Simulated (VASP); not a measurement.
# Cu (Fm-3m) in VASP: a series of runs, part 2 of 2

VASP 6.6.1.

### 4 Single point, LDA

This run uses another cell than the first one, of 11.34 Å³/atom.

File INCAR:

```
SYSTEM = Cu
PREC = Accurate ; ENCUT = 820
EDIFF = 1E-6 ; ISMEAR = -1
SIGMA = 0.05 ; LREAL = .False.
LASPH = .True. ; NELM = 120
ALGO = Normal ; ISIF = 2
LWAVE = .False. ; LCHARG = .False.
GGA = CA ; NBANDS = 16
GGA_COMPAT = .False.
```

File KPOINTS:

```
Automatic mesh
0
Gamma
  13 13 13
  0 0 0
```

File POSCAR:

```
Cu
1.0
    0.0000000000      1.7830713297      1.7830713297
    1.7830713297      0.0000000000      1.7830713297
    1.7830713297      1.7830713297      0.0000000000
Cu
1
Direct
    0.0000000000      0.0000000000      0.0000000000
```

Potentials or basis: VASP PAW LDA potentials, release 64 (Cu_sv_GW).

The run is started by

```console
$ cat potpaw_LDA.64/Cu_sv_GW/POTCAR > POTCAR
$ mpirun -np 1 vasp_std > vasp.out
```

OUTCAR:

```text
SYSTEM = Cu
   PREC = Accurate
   ENCUT = 820
   EDIFF = 1E-6
   ISMEAR = -1
   LREAL = .False.
   LASPH = .True.
   NELM = 120
   ISIF = 2
   GGA = CA

 ion  position               nearest neighbor table
   1  0.000  0.000  0.000-

  LATTYP: Found a face centered cubic cell.
 ALAT       =     3.5661426594

  Lattice vectors:

 A1 = (   0.0000000000,   1.7830713297,   1.7830713297)
 A2 = (   1.7830713297,   0.0000000000,   1.7830713297)
 A3 = (   1.7830713297,   1.7830713297,   0.0000000000)

Analysis of symmetry for initial positions (statically):
=====================================================================
 Subroutine PRICEL returns:
 Original cell was already a primitive cell.

 Routine SETGRP: Setting up the symmetry group for a
 face centered cubic supercell.

 Subroutine GETGRP returns: Found 48 space group operations
 (whereof 48 operations were pure point group operations)
 out of a pool of 48 trial point group operations.

The static configuration has the point symmetry O_h .

Analysis of symmetry for dynamics (positions and initial velocities):
=====================================================================
[... 149 lines left out ...]
  ext. energy  EPLUGINS =         0.00000000
  ---------------------------------------------------
  free energy    TOTEN  =        -4.85493111 eV

  energy without entropy =       -4.85228108  energy(sigma->0) =       -4.85360609

 E-fermi :   7.8874     XC(G=0): -14.0889

 val. band max:        7.7006463318   @ k =   0.4615   0.2308   0.0000
 cond. band min:       7.8951097903   @ k =   0.4615   0.3077   0.0000
 fundamental gap:      0.1944634585
 Fermi energy:         7.8873958859

 k-point     1 :       0.0000    0.0000    0.0000
  band No.  band energies     occupation
      1    -103.9000      2.00000
      2     -61.7876      2.00000
      3     -61.7876      2.00000
      4     -61.7876      2.00000
      5      -2.0157      2.00000
      6       4.5229      2.00000
[... 433 lines left out ...]
      3     -61.8205      2.00000
      4     -61.8136      2.00000
      5       2.6090      2.00000
      6       4.1425      2.00000
[... 8 lines left out ...]
     15      38.4491      0.00000
     16      38.5835      0.00000

 [... further k-points ...]
[... 5 lines left out ...]
  --------------------------------------------------------------------------------------
  -------------------------------------------------------------------------------------
  Total       -0.5502617     -0.5502617     -0.5502617      0.0000000      0.0000000      0.0000000
  in kB      -77.7577497    -77.7577497    -77.7577497      0.0000000      0.0000000      0.0000000
  external PRESSURE =     -77.7577497 kB  Pullay stress =       0.0000000 kB

 VOLUME and BASIS-vectors are now :
 -----------------------------------------------------------------------------
  energy-cutoff  :      820.00
  volume of cell :       11.34
      direct lattice vectors                 reciprocal lattice vectors
     0.000000000  1.783071330  1.783071330    -0.280415030  0.280415030  0.280415030
     1.783071330  0.000000000  1.783071330     0.280415030 -0.280415030  0.280415030
     1.783071330  1.783071330  0.000000000     0.280415030  0.280415030 -0.280415030

 POSITION                                       TOTAL-FORCE (eV/Angst)
 -----------------------------------------------------------------------------------
      0.00000      0.00000      0.00000         0.000000     -0.000000     -0.000000
 -----------------------------------------------------------------------------------
    total drift:                               -0.000000      0.000000     -0.000000

  FREE ENERGIE OF THE ION-ELECTRON SYSTEM (eV)
  ---------------------------------------------------
  free  energy   TOTEN  =        -4.8549311060 eV

  energy  without entropy=       -4.8522810783  energy(sigma->0) =       -4.85360609
```

OSZICAR:

```text
N       E                     dE             d eps       ncg     rms          rms(c)
DAV:   1     0.258332114888E+03    0.25833E+03   -0.14749E+04  3472   0.501E+03
DAV:   2     0.465355442749E+01   -0.25368E+03   -0.24160E+03  4056   0.968E+02
DAV:   3    -0.565574541643E+01   -0.10309E+02   -0.10279E+02  3680   0.199E+02
DAV:   4    -0.579579152723E+01   -0.14005E+00   -0.14003E+00  3712   0.160E+01
DAV:   5    -0.580445580231E+01   -0.86643E-02   -0.86642E-02  3928   0.431E+00    0.852E+00
DAV:   6    -0.548527138874E+01    0.31918E+00   -0.60602E+00  3672   0.204E+02    0.575E+00
DAV:   7    -0.487232696562E+01    0.61294E+00   -0.19954E+00  3016   0.112E+02    0.164E+00
DAV:   8    -0.485543376754E+01    0.16893E-01   -0.35799E-02  4328   0.446E+00    0.326E-01
DAV:   9    -0.485501840023E+01    0.41537E-03   -0.23017E-03  4320   0.359E+00    0.931E-02
DAV:  10    -0.485493161071E+01    0.86790E-04   -0.14825E-04  4352   0.907E-01    0.712E-03
DAV:  11    -0.485493110595E+01    0.50476E-06   -0.99196E-07  2640   0.411E-02
   1 F= -.48549311E+01 E0= -.48536061E+01  d E =-.265003E-02
```

It took 15 s on 1 thread of AMD EPYC 9R45 (Zen 5), shared host; peak memory 0.13 GiB.

What came out:

* Free energy: -4.8549 eV
* Pressure: -7.8 GPa
* Band gap on the k mesh: zero (an odd number of electrons rules out a gap without spin polarisation)

Caveat: the cell stands under tension.

### 5 Single point, revPBE

File INCAR:

```
PREC = Accurate
ENCUT = 820
EDIFF = 1E-6
ISMEAR = -1
SIGMA = 0.05
LREAL = F
LASPH = T
NELM = 120
ALGO = Normal
ISIF = 2
LWAVE = F
LCHARG = T
GGA = RE
LELF = T
LVHAR = T
NBANDS = 16
GGA_COMPAT = F
```

File KPOINTS:

```
regular mesh
0
Gamma
  7 7 7
```

File POSCAR:

```
Cu
1.0
    0.0000000000      1.8075000000      1.8075000000
    1.8075000000      0.0000000000      1.8075000000
    1.8075000000      1.8075000000      0.0000000000
Cu
1
Direct
    0.0000000000      0.0000000000      0.0000000000
```

Potentials or basis: VASP PAW PBE potentials, release 64 (Cu_sv_GW).

The run is started by

```console
$ cat potpaw_PBE.64/Cu_sv_GW/POTCAR > POTCAR
$ mpirun -np 1 vasp_std > vasp.out
```

Run time: 7.8 s. Hardware: 1 thread of AMD EPYC 7R13 (Zen 3), shared host; peak memory 0.12 GiB.

Results (log left out):

```yaml
Free_energy: -3.4464 eV
Pressure: 3.9 GPa
Band_gap_on_the_k_mesh: zero (an odd number of electrons rules out a gap without spin polarisation)
```

Levels at points of the mesh, in eV from the Fermi level:
| k point | band 8 | band 9 | band 10 | band 11 | band 12 | band 13 |
| --- | --- | --- | --- | --- | --- | --- |
| (0.00, 0.00, 0.00) | -3.14 | -2.31 | -2.31 | 22.40 | 25.06 | 25.06 |

Caveat: the k points lie up to 0.43 Å⁻¹ apart, too coarse for converged energies and pressures of a metal; the PAW data sets were made with another functional, which shifts forces and pressure a little.

### 6 Summary

| level | potentials or basis | cell | k mesh | cutoff (eV) | grid for exact exchange (PRECFOCK) | share of exact exchange | gap on the mesh (eV) | pressure (GPa) |
| --- | --- | --- | --- | --- | --- | --- | --- | --- |
| HF | VASP PAW PBE potentials, release 64 (Cu) | a = 2.556 Å, angles 60.0°, 1 atom | 7 × 7 × 7 | 520 | Normal | 1 | none | 23.1 |
| LDA | VASP PAW LDA potentials, release 64 (Cu_sv_GW) | a = 2.573 Å, angles 60.0°, 1 atom | 13 × 13 × 13 | 820 | - | - | none | -15.7 |
| LDA | VASP PAW LDA potentials, release 64 (Cu_sv_GW) | a = 2.522 Å, angles 60.0°, 1 atom | 13 × 13 × 13 | 820 | - | - | none | -7.8 |
| revPBE | VASP PAW PBE potentials, release 64 (Cu_sv_GW) | a = 2.556 Å, angles 60.0°, 1 atom | 7 × 7 × 7 | 820 | - | - | none | 3.9 |

Alike in all rows: task single point; no spin polarisation; smearing fermi-dirac 0.05 eV.

Caveats: some runs use coarse meshes; the PAW data sets were made with another functional, which shifts forces and pressure a little (at least some runs); the cell stands under tension (at least some runs).

Absolute energies hang on the potentials; compare differences alone.

The gap in the log of VASP goes by the Fermi energy; the results here count the filled bands.